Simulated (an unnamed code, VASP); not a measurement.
**Sr: VASP beside the unnamed code**

```
CELL_PARAMETERS angstrom
3.96520 0.00000 0.00000
-1.98260 3.43396 0.00000
0.00000 0.00000 7.05000
ATOMIC_POSITIONS crystal
Sr 0.33333 0.66667 0.25000
Sr 0.66667 0.33333 0.75000
```

Change from the starting cell: strain -0.080 along x and y, +0.000 along z, atoms carried along.

Alike in both runs: task single point; functional PBEsol; k mesh 12 × 12 × 8; occupations gaussian, width 0.15 eV; no spin polarisation.

|  | VASP | unnamed code |
| --- | --- | --- |
| version | VASP 6.6.1 | unnamed code |
| potentials or method | VASP PAW PBE potentials, release 64 (Sr_sv) | scalar-relativistic, plane waves, PAW |
| plane-wave cutoff (eV) | 520 | 420 |
| valence electrons in the cell | 20 | 20 |

The unnamed code gave:

| Item | Value |
| --- | --- |
| gap on the k mesh at the Fermi level (eV) | none |
| pressure (GPa) | 1.2 |
| traceless stress, the component that is largest in VASP (GPa) | -1.63 |

Question: Which values does VASP return?

Answer: gap on the k mesh at the Fermi level (eV): none; pressure (GPa): 1.3; traceless stress, the component that is largest in VASP (GPa): -1.64.

VASP's potentials were made for PBE, not for PBEsol. A gap of «none» marks a metal or a gap that the smearing closes. The functional is the same, so the differences come from potentials, cutoffs and numerics.

Cost of the runs:

|  | VASP | unnamed code |
| --- | --- | --- |
| wall time | not given | 7.3 s |
| run on | 1 core | 1 thread |
| processor | Intel Xeon 8259CL | Arm Neoverse V1 |
| launch command | `mpirun -np 1 vasp_std > vasp.out` | `dft run input.yaml --threads 1 --pin off --max-ram 2560MiB --backend cpu --events-out ev --progress --plain --runs-dir out` |

Each time is that of a single run on a shared host, so it is rough. A time includes anything else that the run computed. The unnamed code was a development build.
